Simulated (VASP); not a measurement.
Crystal: Hg.

```
Hg
1.0
     2.10712    1.21655    1.91922
    -2.10712    1.21655    1.91922
     0.00000   -2.43309    1.91922
Hg
1
Direct
  0.00000 0.00000 0.00000
```

| Property | Result |
| --- | --- |
| Program | VASP 6.6.1 |
| Task | relaxation of cell and atoms |
| Functional | PBE |
| Dispersion | D3(BJ) |
| Potentials or basis | VASP PAW PBE potentials, release 64 (Hg_sv_GW) |
| Cutoff | 550 eV |
| k mesh | 12 × 12 × 12 |
| Occupations | gaussian, width 0.1 eV |
| Spin | no spin polarisation |

At the start: pressure -2.2 GPa; volume 29.52 Å³/atom.

**Question.** Where does the relaxation end?

**Answer.** Over 14 steps the energy falls by 21.6 meV/atom and the volume is 26.56 Å³/atom (-10.0 %); space group R-3m (No. 166, to 0.1 Å) before and after.

Step by step:
| step | energy change (eV) | largest force (eV/Å) | pressure (GPa) | volume (Å³) |
| --- | --- | --- | --- | --- |
| 1 | 0.0000 | 0.0000 | -2.24 | 29.52 |
| 2 | -0.0173 | 0.0000 | -0.91 | 27.79 |
| 3 | -0.0202 | 0.0000 | -0.14 | 26.92 |
| 4 | -0.0202 | 0.0000 | 0.03 | 26.76 |
| 5 | -0.0202 | 0.0000 | -0.03 | 26.82 |
| 6 | -0.0203 | 0.0000 | -0.07 | 26.81 |
| 7 | -0.0206 | 0.0000 | 0.01 | 26.80 |
| 8 | -0.0211 | 0.0000 | 0.01 | 26.76 |
| 9 | -0.0215 | 0.0000 | -0.05 | 26.68 |
| 10 | -0.0216 | 0.0000 | -0.05 | 26.65 |
| 11 | -0.0216 | 0.0000 | -0.07 | 26.61 |
| 12 | -0.0216 | 0.0000 | -0.08 | 26.63 |
| 13 | -0.0212 | 0.0000 | 0.39 | 26.24 |
| 14 | -0.0216 | 0.0000 | 0.01 | 26.56 |

Final structure:
```cif
data_structure
_symmetry_space_group_name_H-M 'P 1'
_symmetry_Int_Tables_number 1
_cell_length_a 3.0054
_cell_length_b 3.0054
_cell_length_c 3.0054
_cell_angle_alpha 82.844
_cell_angle_beta 82.844
_cell_angle_gamma 82.844
_cell_volume 26.56
loop_
_atom_site_label
_atom_site_type_symbol
_atom_site_fract_x
_atom_site_fract_y
_atom_site_fract_z
_atom_site_occupancy
Hg1 Hg 0.00000 0.00000 0.00000 1
```

Time and hardware: the PBE+D3(BJ) cell relaxation behind this needed 10 min of wall time on one MPI rank of Intel Xeon Platinum 8375C (Ice Lake). Launch command: `mpirun -np 1 vasp_std > vasp.out`. The host was shared, so the time is rough.
